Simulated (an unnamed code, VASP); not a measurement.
One calculation of CdTe, two programs

```
Cd Te
1.0
     0.00000    3.21222    3.21222
     3.24467   -0.03245    3.24467
     3.24467    3.24467   -0.03245
Cd Te
1 1
Direct
  0.00000 0.00000 0.00000
  0.75000 0.75000 0.75000
```

Change from the starting cell: strain -0.0200 x Voigt [0, 0, 0, 1, 0, 0], atoms carried along.

Alike in both runs: task single point; functional PBEsol; k mesh 8 × 8 × 8; occupations gaussian, width 0.05 eV; no spin polarisation.

|  | VASP | unnamed code |
| --- | --- | --- |
| version | VASP 6.6.1 | unnamed code |
| potentials or method | VASP PAW PBE potentials, release 64 (Cd, Te), cutoff 500 eV | scalar-relativistic, plane waves, PAW |
| valence electrons in the cell | 18 | 36 |

|  | VASP | unnamed code | unnamed code less VASP |
| --- | --- | --- | --- |
| gap on the k mesh at the Fermi level (eV) | 0.62 | 0.62 | -0.002 |
| least direct gap on the mesh (eV) | 0.62 | 0.62 | -0.002 |
| pressure (GPa) | 0.2 | 0.0 | -0.16 |
| traceless stress, the component that is largest in VASP (GPa) | 0.76 | 0.75 | -0.011 |
| rms of the force components (eV/Å) | 0.068 | 0.066 | -0.0019 |

VASP's potentials were made for PBE, not for PBEsol. Atom by atom the forces differ by 0.002 eV/Å (rms over components). VASP's potentials hold 18 valence electrons a cell and the unnamed code's 36, so a difference there can come from the potentials and not from the codes.

Neither program's run includes spin-orbit coupling.

How long it took:

|  | VASP | unnamed code |
| --- | --- | --- |
| wall time | not given | 3.7 s |
| run on | 1 core | 1 thread |
| processor | AMD EPYC 9R45 (Zen 5) | AMD EPYC 9R45 (Zen 5) |
| launch command | `mpirun -np 1 vasp_std > vasp.out` | `dft run input.yaml --threads 1 --pin off --max-ram 2560MiB --backend cpu --events-out ev --progress --plain --runs-dir out` |

Each run was timed once on a host shared with other jobs, which can slow it. A run may also have computed things that aren't shown. The unnamed code was a development build. These times show the scale of the cost.
